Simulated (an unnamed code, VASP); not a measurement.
One calculation of HfN, two programs

```
Hf N
1.0
    -4.54786    4.54786    4.54786
     4.54786   -4.54786    4.54786
     4.54786    4.54786   -4.54786
Hf N
16 16
Direct
  0.00000 0.00000 0.00000
  0.00000 0.25000 0.75000
  0.00000 0.50000 0.50000
  0.00000 0.75000 0.25000
  0.25000 0.00000 0.75000
  0.25000 0.25000 0.50000
  0.25000 0.50000 0.25000
  0.25000 0.75000 0.00000
  0.50000 0.00000 0.50000
  0.50000 0.25000 0.25000
  0.50000 0.50000 0.00000
  0.50000 0.75000 0.75000
  0.75000 0.00000 0.25000
  0.75000 0.25000 0.00000
  0.75000 0.50000 0.75000
  0.75000 0.75000 0.50000
  0.00000 0.00000 0.50000
  0.00000 0.25000 0.25000
  0.00000 0.50000 0.00000
  0.00000 0.75000 0.75000
  0.25000 0.00000 0.25000
  0.25000 0.25000 0.00000
  0.25000 0.50000 0.75000
  0.25000 0.75000 0.50000
  0.50000 0.00000 0.00000
  0.50000 0.25000 0.75000
  0.50000 0.50000 0.50000
  0.50000 0.75000 0.25000
  0.75000 0.00000 0.75000
  0.75000 0.25000 0.50000
  0.75000 0.50000 0.25000
  0.75000 0.75000 0.00000
```

Alike in both runs: task single point; functional PBEsol; k mesh 2 × 2 × 2; occupations methfessel-paxton of order 1, width 0.1 eV; no spin polarisation.

```csv
,VASP,unnamed code
version,VASP 6.6.1,unnamed code
potentials or method,"VASP PAW PBE potentials, release 64 (Hf_pv, N)",plane-wave PAW DFT
plane-wave cutoff (eV),600,420
valence electrons in the cell,240,496
```

|  | VASP | unnamed code | unnamed code less VASP |
| --- | --- | --- | --- |
| pressure (GPa) | -9.9 | -7.6 | +2.30 |

VASP's potentials were made for PBE, not for PBEsol, and the unnamed code warns of the same on its side. VASP's potentials hold 240 valence electrons a cell and the unnamed code's 496, so a difference there can come from the potentials and not from the codes.

The k mesh is coarse, so the values compare programs but aren't converged. Neither program's run includes spin-orbit coupling.

Cost of the runs:

- unnamed code: 13 s of wall time on 1 NVIDIA H100 GPU, with 2 threads of an AMD EPYC 7R13 (Zen 3).

Each time is that of a single run on a shared host, so it is rough. A run may also have computed things that aren't shown. The unnamed code was a development build.
